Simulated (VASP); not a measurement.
**Si6B: single point with PBE**

Si6B:

```xyz
7
Lattice="2.5375 1.4650 4.2100 -2.5375 1.4650 4.2100 0.0000 -2.9301 4.2100" Properties=species:S:1:pos:R:3 pbc="T T T"
Si    0.9335   -1.3166    5.2753
Si    0.6734    1.4667    5.2753
Si   -1.6069   -0.1501    5.2753
Si   -0.9335    1.3166    7.3548
Si   -0.6734   -1.4667    7.3548
Si    1.6069    0.1501    7.3548
B     0.0000    0.0000    0.0000
```

The cell was generated, and may not be a known phase.

```json
{
  "Program": "VASP 6.6.1",
  "Task": "single point",
  "Functional": "PBE",
  "Potentials or basis": "VASP PAW PBE potentials, release 64 (Si, B)",
  "Cutoff": "500 eV",
  "k mesh": "4 × 4 × 4",
  "Occupations": "gaussian, width 0.2 eV",
  "Spin": "no spin polarisation"
}
```

```
Pressure               : 0.1 GPa
Largest force          : 0.033 eV/Å
Band gap on the k mesh : zero (an odd number of electrons rules out a gap without spin polarisation)
```

Forces on the atoms (eV/Å):
```
Si  -0.032  0.006 -0.004
Si   0.011 -0.031 -0.004
Si   0.021  0.025 -0.004
Si   0.032 -0.006  0.004
Si  -0.011  0.031  0.004
Si  -0.021 -0.025  0.004
B    0.000  0.000  0.000
```

Stress tensor (GPa, compression positive):
```
0.00 0.00 0.00
0.00 0.00 0.00
0.00 0.00 0.37
```

Levels at points of the mesh, in eV from the Fermi level:
```
           k point  band 10  band 11  band 12  band 13  band 14  band 15  band 16  band 17
(0.00, 0.00, 0.00)    -4.32    -4.32    -3.53    -3.53    -3.26    -2.75     4.76     4.76
(0.50, 0.00, 0.00)    -2.47    -1.91    -1.66    -1.54    -0.83     1.62     2.59     3.24
(0.50, 0.50, 0.00)    -1.33    -1.26    -0.92    -0.58     0.05     0.19     0.95     1.29
(0.50, 0.50, 0.50)    -2.20    -1.99    -1.99    -1.84    -1.20     2.70     3.00     3.00
```

Run time: 34 s on 1 thread of Intel Xeon 8481C (shared host), peak memory 0.23 GiB.

Caveat: the k points lie up to 0.38 Å⁻¹ apart, too coarse for converged energies and pressures of a metal; an odd number of electrons without spin polarisation forces a metal; a magnetic or distorted state may lie lower.
